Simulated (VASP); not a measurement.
Input of a VASP 6.6.1 run:

The input POSCAR:

```
Al3Ni2
1.0
    3.9666541540      0.0000000000      0.0000000000
   -1.9833270770      3.4352232654      0.0000000000
    0.0000000000      0.0000000000      4.8129117586
Al Ni
3 2
Direct
    0.0000000000      0.0000000000      0.0000000000
    0.3333333333      0.6666666667      0.6478131315
    0.6666666667      0.3333333333      0.3521868685
    0.3333333333      0.6666666667      0.1465024316
    0.6666666667      0.3333333333      0.8534975684
```

INCAR.step1

```
SYSTEM = Al3Ni2
PREC     = Accurate       ! precision mode
ENCUT    = 520            ! plane-wave cutoff, eV
ISMEAR   = 0              ! smearing method
SIGMA    = 0.1            ! smearing width, eV
LREAL    = .FALSE.        ! projectors in reciprocal space
LASPH    = .TRUE.         ! aspherical terms in the spheres
NELM     = 80             ! most SCF steps
NBANDS   = 22             ! bands
GGA      = PE             ! functional
ALGO     = Normal         ! electronic algorithm
EDIFF    = 1E-4           ! SCF threshold, eV
LWAVE    = .TRUE.         ! write WAVECAR
LCHARG   = .FALSE.        ! write CHGCAR
```

File INCAR.step2:

```
SYSTEM = Al3Ni2
PREC     = Accurate       ! precision mode
ENCUT    = 520            ! plane-wave cutoff, eV
EDIFF    = 1E-7           ! SCF threshold, eV
ISMEAR   = 0              ! smearing method
SIGMA    = 0.1            ! smearing width, eV
LREAL    = .FALSE.        ! projectors in reciprocal space
LASPH    = .TRUE.         ! aspherical terms in the spheres
NELM     = 80             ! most SCF steps
ALGO     = Normal         ! electronic algorithm
ISIF     = 2              ! what is computed and relaxed
LWAVE    = .FALSE.        ! write WAVECAR
LCHARG   = .FALSE.        ! write CHGCAR
METAGGA  = R2SCAN         ! meta-GGA
LMIXTAU  = .TRUE.       
NBANDS   = 22             ! bands
ISTART   = 1
```

The input KPOINTS:

```
regular mesh
0
G
  12 12 8
  0 0 0
```

Potentials or basis: VASP PAW PBE potentials, release 64 (Al, Ni).

The run is started by

```sh
$ cat potpaw_PBE.64/Al/POTCAR potpaw_PBE.64/Ni/POTCAR > POTCAR
$ cp INCAR.step1 INCAR
$ mpirun -np 1 vasp_std > vasp.out
$ cp INCAR.step2 INCAR
$ mpirun -np 1 vasp_std > vasp.out
```

(1) Estimate the band gap on the k mesh.

(2) What does it give for the largest force?

Results:

(1) zero (an odd number of electrons rules out a gap without spin polarisation).

(2) 0.024 eV/Å.

Caveat: the cell differs from its parent crystal (equal strain along all axes, cell held: -1.0 %, then relaxed in part); the PAW data sets were made with another functional, which shifts forces and pressure a little.

Cost: the r2SCAN single point behind this (5 atoms in its input) took 7 min of wall time on one MPI rank of Intel Xeon 6975P-C (Granite Rapids). The host was shared, so the time is rough.
